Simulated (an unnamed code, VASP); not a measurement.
## One calculation of Cu2H3, two programs

```
CELL_PARAMETERS angstrom
4.40415 0.00000 0.00000
-2.20207 3.81410 0.00000
0.00000 0.00000 2.72771
ATOMIC_POSITIONS crystal
Cu 0.33333 0.66667 0.00000
Cu 0.66667 0.33333 0.00000
H 0.00000 0.00000 0.82797
H 0.00000 0.00000 0.17203
H 0.00000 0.00000 0.50000
```

Alike in both runs: functional PBE; k mesh 6 × 6 × 6; occupations gaussian, width 0.1 eV; no spin polarisation.

The unnamed code relaxed the structure, and its values are those at the end. VASP's run is a single point on that final structure, the one shown.

|  | VASP | unnamed code |
| --- | --- | --- |
| version | VASP 6.6.1 | unnamed code |
| potentials or method | VASP PAW PBE potentials, release 64 (Cu, H) | scalar-relativistic, plane waves, PAW |
| plane-wave cutoff (eV) | 600 | 420 |
| valence electrons in the cell | 25 | 41 |

```tsv
	VASP	unnamed code	unnamed code less VASP
gap on the k mesh at the Fermi level (eV)	none	none	-
pressure (GPa)	0.1	0.0	-0.14
rms of the force components (eV/Å)	0.004	0.002	-0.0021
```

A gap of «none» marks a metal or a gap that the smearing closes. With one functional, cell and mesh, what is left measures potentials, basis and numerics. VASP's potentials hold 25 valence electrons a cell and the unnamed code's 41, so a difference there can come from the potentials and not from the codes.

The k mesh is coarse, so the values compare programs but aren't converged.

Cost of the runs:

|  | unnamed code | VASP |
| --- | --- | --- |
| wall time | 25 s | not given |
| run on | 1 thread | 1 core |
| processor | Arm Neoverse V2 | Intel Xeon 8259CL |
| launch command | `dft run input.yaml --threads 1 --pin off --max-ram 2048MiB --backend cpu --events-out ev --progress --plain --runs-dir out` | `mpirun -np 1 vasp_std > vasp.out` |

Each run was timed once on a shared host, so it is rough. The unnamed code's time covers its whole relaxation, of 12 steps. The unnamed code was a development build. These times show the scale of the cost.
